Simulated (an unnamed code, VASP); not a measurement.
Ca in VASP and in the unnamed code

File INCAR:

```
PREC = Accurate
ENCUT = 520
EDIFF = 1E-7
ISMEAR = 0
SIGMA = 1.0
LREAL = False
LASPH = True
NELM = 80
ALGO = Normal
ISIF = 2
LWAVE = False
LCHARG = False
GGA = CA
NBANDS = 11
```

KPOINTS

```
Automatic mesh
0
Gamma
  10 10 10
```

File POSCAR:

```
Ca
1.0
    0.0000000000      2.6714532750      2.6714532750
    2.6714532750      0.0000000000      2.6714532750
    2.6714532750      2.6714532750      0.0000000000
Ca
1
Direct
    0.0000000000      0.0000000000      0.0000000000
```

Input for the unnamed code:

```yaml
crystal:
  lattice:
    - [0.0, 2.671453275, 2.671453275]
    - [2.671453275, 0.0, 2.671453275]
    - [2.671453275, 2.671453275, 0.0]
  atoms:
    - { symbol: Ca, position: [0.0, 0.0, 0.0] }
hamiltonian:
  xc: lda
  pseudopotentials:
    kind: paw
    paw:
      Ca: "pseudopotentials/Ca.paw"
basis:
  ecutwfc: 420
  fft_grid_basis: typed
kpoints:
  mp_grid: { grid: [10, 10, 10], shift: [0, 0, 0] }
magnetization:
  spin_polarized: false
scf:
  occupations: { method: gaussian, width: 1.0 }
  lower_state_search: "off"
output:
  stress: true
```

Alike in both runs: task single point; functional LDA; k mesh 10 × 10 × 10; occupations gaussian, width 1 eV; no spin polarisation.

```csv
,VASP,unnamed code
version,VASP 6.6.1,unnamed code
potentials or method,"VASP PAW LDA potentials, release 64 (Ca_sv), cutoff 520 eV","plane waves (420 eV) with PAW, scalar-relativistic"
valence electrons in the cell,10,10
```

```tsv
	VASP	unnamed code	unnamed code less VASP
pressure (GPa)	0.3	0.3	-0.02
```

LDA's correlation is that of Perdew and Zunger in VASP and of Perdew and Wang (1992) in the unnamed code.

Time and hardware:

|  | VASP | unnamed code |
| --- | --- | --- |
| wall time | not given | 0.32 s |
| run on | 1 core | 2 threads |
| processor | AMD EPYC 9R45 (Zen 5) | Intel Xeon 6975P-C (Granite Rapids) |
| launch command | `mpirun -np 1 vasp_std > vasp.out` | `dft run input.yaml --threads 2 --pin off --max-ram 5120MiB --backend cpu --events-out ev --progress --plain --runs-dir out` |

Each time is that of a single run on a shared host, so it is rough. A run may also have computed things that aren't shown. The unnamed code was a development build. These times show the scale of the cost.
